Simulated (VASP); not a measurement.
Write the native input for VASP 6.6.1 that does the following.

```yaml
Task: single point
Functional: PBEsol
Potentials_or_basis: VASP PAW PBE potentials, release 64 (Pb_d, S)
Cutoff: 500 eV
k_mesh: 4 × 4 × 4
Occupations: gaussian, width 0.01 eV
Spin: no spin polarisation
Dipole_correction: no
Further_INCAR_settings: ALGO = Normal; EDIFF = 1e-06; NBANDS = 17
```

The structure of PbS lies in POSCAR:

```
PbS
1.0
    0.0000000000      3.3009775035      3.3009775035
    3.3009775035      0.0000000000      3.3009775035
    3.3009775035      3.3009775035      0.0000000000
Pb S
1 1
Direct
    0.0000000000      0.0000000000      0.0000000000
    0.2500000000      0.2500000000      0.2500000000
```

One way to write it, as run:

INCAR

```
PREC     = Accurate       # precision mode
ENCUT    = 500            # plane-wave cutoff, eV
EDIFF    = 1E-6           # SCF threshold, eV
ISMEAR   = 0              # smearing method
SIGMA    = 0.01           # smearing width, eV
LREAL    = False          # projectors in reciprocal space
LASPH    = True           # aspherical terms in the spheres
NELM     = 120            # most SCF steps
ALGO     = Normal         # electronic algorithm
ISIF     = 2              # what is computed and relaxed
LWAVE    = False          # write WAVECAR
LCHARG   = False          # write CHGCAR
GGA      = PS             # functional
NBANDS   = 17             # bands
GGA_COMPAT= False
```

KPOINTS

```
Automatic mesh
0
Gamma
  4 4 4
```

Potentials or basis: VASP PAW PBE potentials, release 64 (Pb_d, S).

Command:

```console
$ cat potpaw_PBE.64/Pb_d/POTCAR potpaw_PBE.64/S/POTCAR > POTCAR
$ mpirun -np 1 vasp_std > vasp.out
```

Results of the run:

The pressure is -1.1 GPa and the band gap on the k mesh is 0.71 eV (least direct gap 1.19 eV).

Caveat: the structure was generated, so it needn't be the stable form of PbS; the PAW data sets were made with another functional, which shifts forces and pressure a little; spin-orbit coupling is left out, which moves the levels of the heavy elements.

It took 10 s on 1 thread of Intel(R) Xeon(R) Platinum 8375C CPU @ 2.90GHz (Ice Lake) (shared host), peak memory 0.2 GiB.
